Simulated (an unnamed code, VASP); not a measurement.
# Two plane-wave programs on SnO

Contents of POSCAR:

```
SnO
1.0
    3.8205592230     -0.0000144282      0.0000000000
    0.0000145033      3.8205592230      0.0000000000
    0.0000000000      0.0000000000     30.6349243709
Sn O
2 2
Direct
    0.7499972411      0.2500027589      0.4614157248
    0.2499972411      0.7500027589      0.5385842752
    0.2499972411      0.2500027589      0.5000000000
    0.7499972411      0.7500027589      0.5000000000
```

File INCAR.step1:

```
ALGO = Normal
DIPOL = 0.5 0.5 0.500
EDIFF = 1E-5
ENCUT = 520
GGA = PE
IDIPOL = 3
ISIF = 2
ISMEAR = 0
KPAR = 4
LASPH = T
LCHARG = F
LDIPOL = T
LREAL = F
LWAVE = T
NBANDS = 28
NELM = 80
PREC = Accurate
SIGMA = 0.02
```

File INCAR.step2:

```
ALGO = Normal
DIPOL = 0.5 0.5 0.500
EDIFF = 1E-6
ENCUT = 520
GGA = PE
HFSCREEN = 0.2079
IDIPOL = 3
ISIF = 2
ISMEAR = 0
ISTART = 1
IVDW = 12
KPAR = 4
LASPH = T
LCHARG = F
LDIPOL = T
LHFCALC = T
LREAL = F
LWAVE = F
NBANDS = 28
NELM = 80
PREC = Accurate
PRECFOCK = Normal
SIGMA = 0.02
VDW_A1 = 0.383
VDW_A2 = 5.685
VDW_S6 = 1.0
VDW_S8 = 2.31
```

KPOINTS

```
k-points
0
Gamma
  6 6 1
```

Input for the unnamed code:

```yaml
crystal:
  lattice:
    - [3.820559223, -1.44282e-05, 0.0]
    - [1.45033e-05, 3.820559223, 0.0]
    - [0.0, 0.0, 30.6349243709]
  atoms:
    - { symbol: Sn, position: [0.7499972411, 0.2500027589, 0.4614157248] }
    - { symbol: O, position: [0.2499972411, 0.2500027589, 0.5] }
    - { symbol: O, position: [0.7499972411, 0.7500027589, 0.5] }
    - { symbol: Sn, position: [0.2499972411, 0.7500027589, 0.5385842752] }
  periodic: [true, true, false]
basis:
  ecutwfc: 420
kpoints:
  mp_grid: { grid: [6, 6, 1] }
  band_path:
    path:
      - [0, 0, 0]
      - [0.5, 0, 0]
      - [0.5, 0.5, 0]
      - [0, 0.5, 0]
      - [0, 0, 0]
      - [0.5, 0.5, 0]
    npoints: 3
hamiltonian:
  xc: hse06
  dispersion: d3bj
scf:
  occupations: { method: gaussian, width: 0.02 }
output:
  forces: true
  stress: true
  eigenvalues: true
  populations: true
  write_density: true
  write_potential: true
  elf: true
  volumetric_format: npy
```

Alike in both runs: task single point; functional HSE06; dispersion D3(BJ); k mesh 6 × 6 × 1; occupations gaussian, width 0.02 eV; no spin polarisation.

|  | VASP | unnamed code |
| --- | --- | --- |
| version | VASP 6.6.1 | unnamed code |
| potentials or method | VASP PAW PBE potentials, release 64 (Sn_d, O) | scalar-relativistic, plane waves, PAW |
| plane-wave cutoff (eV) | 520 | 420 |
| valence electrons in the cell | 40 | 40 |

The unnamed code gave:

```
gap on the k mesh at the Fermi level (eV) : 4.02
least direct gap on the mesh (eV)         : 4.13
rms of the force components (eV/Å)        : 0.264
```

Problem. Which values does VASP return?

Solution. gap on the k mesh at the Fermi level (eV): 4.01; least direct gap on the mesh (eV): 4.09; rms of the force components (eV/Å): 0.220.

The unnamed code's warnings: stress exchange threshold loose, stress scf threshold loose, structure snapped to symmetry, xc potential rough in thin density.

Run times:

|  | unnamed code | VASP |
| --- | --- | --- |
| wall time | 16 min | not given |
| run on | 2 threads | 4 cores (one MPI rank each) |
| processor | Intel Xeon 6975P-C (Granite Rapids) | Intel Xeon Platinum 8375C (Ice Lake) |
| launch command | `dft run input.yaml --threads 2 --pin off --max-ram 5120MiB --backend cpu --events-out ev --progress --plain --runs-dir out` | `mpirun -np 4 vasp_std > vasp.out` |

Each run was timed once on a host shared with other jobs, which can slow it. A run may also have computed things that aren't shown. The unnamed code was a development build.
